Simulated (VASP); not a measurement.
Input of a VASP 6.6.1 run:

POSCAR

```
AlN
1.0
    3.2100000000      0.0000000000      0.0000000000
   -1.6050000000      2.7799415461      0.0000000000
    0.0000000000      0.0000000000     28.0000000000
Al N
1 1
Direct
    0.3333333333      0.6666666667      0.5127500000
    0.6666666667      0.3333333333      0.4872500000
```

Contents of INCAR.step1:

```
SYSTEM = AlN
ALGO     = Normal         ! electronic algorithm
DIPOL    = 0.5 0.5 0.500
EDIFF    = 1E-5           ! SCF threshold, eV
ENCUT    = 580            ! plane-wave cutoff, eV
GGA      = PE             ! functional
GGA_COMPAT= .False.      
IDIPOL   = 3            
ISMEAR   = 0              ! smearing method
LASPH    = .True.         ! aspherical terms in the spheres
LCHARG   = .False.        ! write CHGCAR
LDIPOL   = .True.       
LREAL    = .False.        ! projectors in reciprocal space
LWAVE    = .True.         ! write WAVECAR
NBANDS   = 11             ! bands
NELM     = 120            ! most SCF steps
NELMDL   = -8           
PREC     = Accurate       ! precision mode
SIGMA    = 0.02           ! smearing width, eV
```

INCAR.step2

```
SYSTEM = AlN
ALGO     = Normal         ! electronic algorithm
DIPOL    = 0.5 0.5 0.500
EDIFF    = 1E-6           ! SCF threshold, eV
ENCUT    = 580            ! plane-wave cutoff, eV
GGA_COMPAT= .False.      
IDIPOL   = 3            
ISIF     = 2              ! what is computed and relaxed
ISMEAR   = 0              ! smearing method
ISTART   = 1            
LASPH    = .True.         ! aspherical terms in the spheres
LCHARG   = .False.        ! write CHGCAR
LDIPOL   = .True.       
LMIXTAU  = .True.       
LREAL    = .False.        ! projectors in reciprocal space
LWAVE    = .False.        ! write WAVECAR
METAGGA  = R2SCAN         ! meta-GGA
NBANDS   = 11             ! bands
NELM     = 120            ! most SCF steps
PREC     = Accurate       ! precision mode
SIGMA    = 0.02           ! smearing width, eV
```

The input KPOINTS:

```
k-points
0
Gamma
  9 9 1
  0 0 0
```

Potentials or basis: VASP PAW PBE potentials, release 64 (Al, N).

The run is started by

```sh
$ cat potpaw_PBE.64/Al/POTCAR potpaw_PBE.64/N/POTCAR > POTCAR
$ cp INCAR.step1 INCAR
$ mpirun -np 1 vasp_std > vasp.out
$ cp INCAR.step2 INCAR
$ mpirun -np 1 vasp_std > vasp.out
```

Task: Estimate the band gap on the k mesh.

Result: 1.37 eV.

Task: What does it give for the largest force?

Result: 4.890 eV/Å.

Forces on the atoms (eV/Å):
```
Al   0.000  0.000 -4.890
N    0.000  0.000  4.890
```

Caveat: the PAW data sets were made with another functional, which shifts forces and pressure a little.

The r2SCAN single point behind this (2 atoms in its input) took 5.3 min of wall time on one MPI rank of Intel Xeon 8481C. The host was shared, so the time is rough.
